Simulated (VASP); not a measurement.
# Si2SnGe (P-4m2) in VASP: further runs

Runs on Si2SnGe. Level: PBE. Tasks: single point.

Everything below comes from runs of VASP 6.6.1. Logs are shortened: lines on timing, memory, paths and dates and some standing lists are left out, and cuts for length are marked.

## 1. The cell of the first run

Symmetry: P-4m2, No. 115, tetragonal system. Conventional cell: a = 4.122 Å, b = 4.122 Å, c = 5.857 Å, α = 90.00°, β = 90.00°, γ = 90.00°. Within 3.3 Å of Si (site symmetry 2mm) lie 2 Ge at 2.47 Å and 2 Sn at 2.59 Å. Within 3.4 Å of Sn (site symmetry -4m2) lie 4 Si at 2.59 Å. Ge (site symmetry -4m2) has 4 Si at 2.47 Å within 3.3 Å.

## 2. Single point, PBE

File INCAR:

```
SYSTEM = Si2SnGe
PREC     = Accurate       ! precision mode
ENCUT    = 520            ! plane-wave cutoff, eV
EDIFF    = 1E-6           ! SCF threshold, eV
ISMEAR   = 0              ! smearing method
SIGMA    = 0.1            ! smearing width, eV
LREAL    = .False.        ! projectors in reciprocal space
LASPH    = .True.         ! aspherical terms in the spheres
NELM     = 60             ! most SCF steps
ALGO     = Normal         ! electronic algorithm
ISIF     = 2              ! what is computed and relaxed
LWAVE    = .False.        ! write WAVECAR
LCHARG   = .False.        ! write CHGCAR
GGA      = PE             ! functional
NBANDS   = 26             ! bands
```

File KPOINTS:

```
Automatic mesh
0
Gamma
  6 6 4
  0 0 0
```

File POSCAR:

```
Si2SnGe
1.0
    4.1223553396      0.0000000000      0.0000000000
    0.0000000000      4.1223553396      0.0000000000
    0.0000000000      0.0000000000      5.8573900981
Si Sn Ge
2 1 1
Direct
    0.5000000000      0.0000000000      0.7684274622
    0.0000000000      0.5000000000      0.2315725378
    0.0000000000      0.0000000000      0.5000000000
    0.5000000000      0.5000000000      0.0000000000
```

Potentials or basis: VASP PAW PBE potentials, release 64 (Si, Sn_d, Ge_d).

Launch:

```
cat potpaw_PBE.64/Si/POTCAR potpaw_PBE.64/Sn_d/POTCAR potpaw_PBE.64/Ge_d/POTCAR > POTCAR
mpirun -np 1 vasp_std > vasp.out
```

OUTCAR:

```text
SYSTEM = Si2SnGe
   PREC = Accurate
   ENCUT = 520
   EDIFF = 1E-6
   ISMEAR = 0
   LREAL = .False.
   LASPH = .True.
   NELM = 60
   ISIF = 2
   GGA = PE

 ion  position               nearest neighbor table
   1  0.500  0.000  0.768-   4 2.47   4 2.47   3 2.59   3 2.59
   2  0.000  0.500  0.232-   4 2.47   4 2.47   3 2.59   3 2.59
   3  0.000  0.000  0.500-   1 2.59   2 2.59   2 2.59   1 2.59
   4  0.500  0.500  0.000-   1 2.47   2 2.47   1 2.47   2 2.47

  LATTYP: Found a simple tetragonal cell.
 ALAT       =     4.1223553396
 C/A-ratio  =     1.4208843284

  Lattice vectors:

 A1 = (   4.1223553396,   0.0000000000,   0.0000000000)
 A2 = (   0.0000000000,   4.1223553396,   0.0000000000)
 A3 = (   0.0000000000,   0.0000000000,   5.8573900981)

Analysis of symmetry for initial positions (statically):
=====================================================================
 Subroutine PRICEL returns:
 Original cell was already a primitive cell.

 Routine SETGRP: Setting up the symmetry group for a
 simple tetragonal supercell.

 Subroutine GETGRP returns: Found  8 space group operations
 (whereof  8 operations were pure point group operations)
 out of a pool of 16 trial point group operations.

The static configuration has the point symmetry D_2d.

Analysis of symmetry for dynamics (positions and initial velocities):
=====================================================================
 Subroutine PRICEL returns:
 Original cell was already a primitive cell.

 Routine SETGRP: Setting up the symmetry group for a
 simple tetragonal supercell.

 Subroutine GETGRP returns: Found  8 space group operations
 (whereof  8 operations were pure point group operations)
 out of a pool of 16 trial point group operations.

The dynamic configuration has the point symmetry D_2d.

 Subroutine INISYM returns: Found  8 space group operations
 (whereof  8 operations are pure point group operations),
 and found     1 'primitive' translations

----------------------------------------------------------------------------------------

                                     Primitive cell

  volume of cell :      99.5394

  direct lattice vectors                    reciprocal lattice vectors
     4.122355340  0.000000000  0.000000000     0.242579768  0.000000000  0.000000000
     0.000000000  4.122355340  0.000000000     0.000000000  0.242579768  0.000000000
     0.000000000  0.000000000  5.857390098     0.000000000  0.000000000  0.170724501

  length of vectors
     4.122355340  4.122355340  5.857390098     0.242579768  0.242579768  0.170724501

  position of ions in fractional coordinates (direct lattice)
     0.500000000  0.000000000  0.768427462
     0.000000000  0.500000000  0.231572538
     0.000000000  0.000000000  0.500000000
     0.500000000  0.500000000  0.000000000

  ion indices of the primitive-cell ions
   primitive index   ion index
                 1           1
                 2           2
                 3           3
                 4           4

----------------------------------------------------------------------------------------

 KPOINTS: Automatic mesh

Automatic generation of k-mesh.
 Grid dimensions read from file:
 generate k-points for:    6    6    4

 Generating k-lattice:

  Cartesian coordinates                     Fractional coordinates (reciprocal lattice)
     0.040429961  0.000000000  0.000000000     0.166666667  0.000000000  0.000000000
     0.000000000  0.040429961  0.000000000     0.000000000  0.166666667  0.000000000
     0.000000000  0.000000000  0.042681125     0.000000000  0.000000000  0.250000000

  Length of vectors
     0.040429961  0.040429961  0.042681125

  Shift w.r.t. Gamma in fractional coordinates (k-lattice)
     0.000000000  0.000000000  0.000000000

 Subroutine IBZKPT returns following result:
 ===========================================

 Found     30 irreducible k-points:

 Following reciprocal coordinates:
            Coordinates               Weight
  0.000000  0.000000  0.000000      1.000000
  0.166667  0.000000  0.000000      4.000000
  0.333333  0.000000  0.000000      4.000000
  0.500000  0.000000  0.000000      2.000000
  0.166667  0.166667  0.000000      4.000000
  0.333333  0.166667  0.000000      8.000000
[... 16 lines left out ...]
  0.333333  0.000000  0.500000      4.000000
  0.500000  0.000000  0.500000      2.000000
 [... further k-points ...]
   k-points           NKPTS =     30   k-points in BZ     NKDIM =     30   number of bands    NBANDS=     26
   number of dos      NEDOS =    301   number of ions     NIONS =      4
   total plane-waves  NPLWV =  49152
   dimension x,y,z NGX =    32 NGY =   32 NGZ =   48
   dimension x,y,z NGXF=    64 NGYF=   64 NGZF=   96
   ions per type =               2   1   1
   NGX,Y,Z   is equivalent  to a cutoff of  12.90, 12.90, 13.62 a.u.
   NGXF,Y,Z  is equivalent  to a cutoff of  25.81, 25.81, 27.25 a.u.
 SYSTEM =  Si2SnGe
   PREC   = accura    normal or accurate (medium, high low for compatibility)
   ISTART =      0    job   : 0-new  1-cont  2-samecut
   ICHARG =      2    charge: 1-file 2-atom 10-const
   ISPIN  =      1    spin polarized calculation?
   LNONCOLLINEAR =      F non collinear calculations
   LSORBIT =      F    spin-orbit coupling
   LASPH  =      T    aspherical Exc in radial PAW
   ENCUT  =  520.0 eV  38.22 Ry    6.18 a.u.   7.66  7.66 10.89*2*pi/ulx,y,z
   NELM   =     60;   NELMIN=  2; NELMDL= -5     # of ELM steps
   EDIFF  = 0.1E-05   stopping-criterion for ELM
   LREAL  =      F    real-space projection
   EDIFFG = 0.1E-04   stopping-criterion for IOM
   NSW    =      0    number of steps for IOM
   IBRION =     -1    ionic relax: 0-MD 1-quasi-New 2-CG
   NFREE  =      0    steps in history (QN), initial steepest desc. (CG)
   ISIF   =      2    stress and relaxation
   ISYM   =      2    0-nonsym 1-usesym 2-fastsym
   POTIM  = 0.5000    time-step for ionic-motion
   TEBEG  =    0.0;   TEEND  =   0.0 temperature during run
   PSTRESS=    0.0 pullay stress
   NELECT =      36.0000    total number of electrons
   NUPDOWN=      -1.0000    fix difference up-down
   EMIN   =  10.00;   EMAX   =-10.00  energy-range for DOS
   EFERMI =   0.00;   METHOD = LEGACY
   ISMEAR =     0;   SIGMA  =   0.10  broadening in eV -4-tet -1-fermi 0-gaus
   EFERMI_NEDOS =   21; number of points for ismear=-14 and -15
   IALGO  =     38    algorithm
   IMIX   =      4    mixing-type and parameters
     AMIX     =   0.40;   BMIX     =  1.00
     AMIX_MAG =   1.60;   BMIX_MAG =  1.00
  volume/ion in A,a.u.               =      24.88       167.93
  Fermi-wavevector in a.u.,A,eV,Ry     =   1.166391  2.204159 18.510277  1.360467
  Thomas-Fermi vector in A             =   2.302904
   LORBIT       =      0    0 simple, 1 ext, 2 COOP (PROOUT), +10 PAW based schemes
   GGA     = PE    functional components
   LHFCALC =     F    Hartree Fock is set to
   AEXX    =    0.0000 exact exchange contribution
   IVDW    =     0    specifies the selected vdW correction
   LEPSILON=     F    determine dielectric tensor
   LRPA    =     F    only Hartree local field effects (RPA)
 non-spin polarized calculation
 Gauss-broadening in eV      SIGMA  =   0.10
  energy-cutoff  :      520.00
  volume of cell :       99.54
 maximum number of plane-waves:      2709
 NGX is ok and might be reduce to    32
   NGX = 15   NGY = 15   NGZ = 21

 number of electron      36.0000008 magnetization

 Free energy of the ion-electron system (eV)
  ---------------------------------------------------
  ext. energy  EPLUGINS =         0.00000000
  ---------------------------------------------------
  free energy    TOTEN  =       -18.70234780 eV

  energy without entropy =      -18.70094036  energy(sigma->0) =      -18.70164408

 E-fermi :   5.4547     XC(G=0):  -9.2622

 val. band max:        5.4063668336   @ k =   0.0000   0.0000   0.0000
 cond. band min:       5.5052096468   @ k =   0.5000   0.0000   0.5000
 fundamental gap:      0.0988428132
 Fermi energy:         5.4546684726

 k-point     1 :       0.0000    0.0000    0.0000
  band No.  band energies     occupation
      1     -19.2076      2.00000
      2     -19.2072      2.00000
      3     -19.2072      2.00000
      4     -19.1951      2.00000
      5     -19.1805      2.00000
      6     -15.9038      2.00000
[... 18 lines left out ...]
     25      11.7709      0.00000
     26      13.3446      0.00000

 k-point     2 :       0.1667    0.0000    0.0000
  band No.  band energies     occupation
      1     -19.2080      2.00000
      2     -19.2072      2.00000
      3     -19.2062      2.00000
      4     -19.1947      2.00000
      5     -19.1808      2.00000
      6     -15.8988      2.00000
[... 18 lines left out ...]
     25      12.3159      0.00000
     26      12.5581      0.00000

 k-point     3 :       0.3333    0.0000    0.0000
  band No.  band energies     occupation
      1     -19.2089      2.00000
      2     -19.2071      2.00000
      3     -19.2044      2.00000
      4     -19.1937      2.00000
      5     -19.1814      2.00000
      6     -15.8895      2.00000
[... 18 lines left out ...]
     25      11.1452      0.00000
     26      11.7176      0.00000

 k-point     4 :       0.5000    0.0000    0.0000
  band No.  band energies     occupation
      1     -19.2094      2.00000
      2     -19.2071      2.00000
      3     -19.2036      2.00000
      4     -19.1931      2.00000
      5     -19.1817      2.00000
      6     -15.8840      2.00000
[... 18 lines left out ...]
     25      10.5588      0.00000
     26      10.7188      0.00000
[... 496 lines left out ...]
      1     -19.2080      2.00000
      2     -19.2072      2.00000
      3     -19.2062      2.00000
      4     -19.1946      2.00000
      5     -19.1808      2.00000
      6     -15.8988      2.00000
[... 18 lines left out ...]
     25      10.0923      0.00000
     26      10.3519      0.00000

 k-point    23 :       0.3333    0.0000    0.5000
  band No.  band energies     occupation
      1     -19.2089      2.00000
      2     -19.2071      2.00000
      3     -19.2044      2.00000
      4     -19.1936      2.00000
      5     -19.1814      2.00000
      6     -15.8896      2.00000
[... 18 lines left out ...]
     25      11.3143      0.00000
     26      12.0596      0.00000

 k-point    24 :       0.5000    0.0000    0.5000
  band No.  band energies     occupation
      1     -19.2094      2.00000
      2     -19.2071      2.00000
      3     -19.2036      2.00000
      4     -19.1930      2.00000
      5     -19.1817      2.00000
      6     -15.8841      2.00000
[... 18 lines left out ...]
     25      11.9523      0.00000
     26      12.3418      0.00000

 [... further k-points ...]

------------------------ aborting loop because EDIFF is reached ----------------------------------------

  FORCE on cell =-STRESS in cart. coord.  units (eV):
  Direction    XX          YY          ZZ          XY          YZ          ZX
  --------------------------------------------------------------------------------------
  -------------------------------------------------------------------------------------
  Total       -0.0557047     -0.0557047     -0.1736271      0.0000000      0.0000000      0.0000000
  in kB       -0.8966180     -0.8966180     -2.7946860      0.0000000      0.0000000      0.0000000
  external PRESSURE =      -1.5293074 kB  Pullay stress =       0.0000000 kB

 VOLUME and BASIS-vectors are now :
 -----------------------------------------------------------------------------
  energy-cutoff  :      520.00
  volume of cell :       99.54
      direct lattice vectors                 reciprocal lattice vectors
     4.122355340  0.000000000  0.000000000     0.242579768  0.000000000  0.000000000
     0.000000000  4.122355340  0.000000000     0.000000000  0.242579768  0.000000000
     0.000000000  0.000000000  5.857390098     0.000000000  0.000000000  0.170724501

 POSITION                                       TOTAL-FORCE (eV/Angst)
 -----------------------------------------------------------------------------------
      2.06118      0.00000      4.50098         0.000000     -0.000000     -0.003455
      0.00000      2.06118      1.35641         0.000000      0.000000      0.003455
      0.00000      0.00000      2.92870         0.000000      0.000000      0.000000
      2.06118      2.06118      0.00000         0.000000      0.000000      0.000000
 -----------------------------------------------------------------------------------
    total drift:                                0.000000     -0.000000     -0.000000

  FREE ENERGIE OF THE ION-ELECTRON SYSTEM (eV)
  ---------------------------------------------------
  free  energy   TOTEN  =       -18.7023478035 eV

  energy  without entropy=      -18.7009403590  energy(sigma->0) =      -18.70164408
```

Run time: 48 s. Hardware: 1 thread of AMD EPYC 7R13 (Zen 3), shared host; peak memory 0.22 GiB.

What came out:

```
Free energy            : -18.7023 eV
Pressure               : -0.2 GPa
Largest force          : 0.003 eV/Å
Band gap on the k mesh : 0.10 eV (least direct gap 0.17 eV)
```

Forces in eV/Å, atoms in the order of the input:
```
Si   0.000  0.000 -0.003
Si   0.000  0.000  0.003
Sn   0.000  0.000  0.000
Ge   0.000  0.000  0.000
```

Stress tensor (GPa, compression positive):
```
-0.09  0.00  0.00
 0.00 -0.09  0.00
 0.00  0.00 -0.28
```

Levels at points of the mesh, in eV from the valence-band top:
| k point | band 15 | band 16 | band 17 | band 18 | band 19 | band 20 | band 21 | band 22 |
| --- | --- | --- | --- | --- | --- | --- | --- | --- |
| (0.00, 0.00, 0.00) | -2.87 | -0.11 | 0.00 | 0.00 | 0.17 | 0.71 | 1.27 | 2.31 |
| (0.50, 0.00, 0.00) | -3.62 | -3.45 | -1.80 | -1.00 | 1.43 | 2.49 | 4.18 | 4.30 |
| (0.50, 0.50, 0.00) | -2.98 | -2.82 | -2.82 | -2.63 | 0.56 | 0.77 | 0.77 | 0.86 |
| (0.00, 0.00, 0.50) | -2.28 | -2.28 | -1.47 | -1.47 | 0.84 | 0.92 | 2.57 | 3.02 |
| (0.50, 0.00, 0.50) | -1.75 | -1.33 | -1.30 | -0.86 | 0.10 | 0.84 | 3.05 | 3.30 |
| (0.50, 0.50, 0.50) | -3.62 | -3.62 | -3.56 | -3.53 | 3.64 | 3.99 | 4.05 | 4.05 |

Caveat: spin-orbit coupling is left out, which moves the levels of the heavy elements.

(Continued in part 2 of 2.)
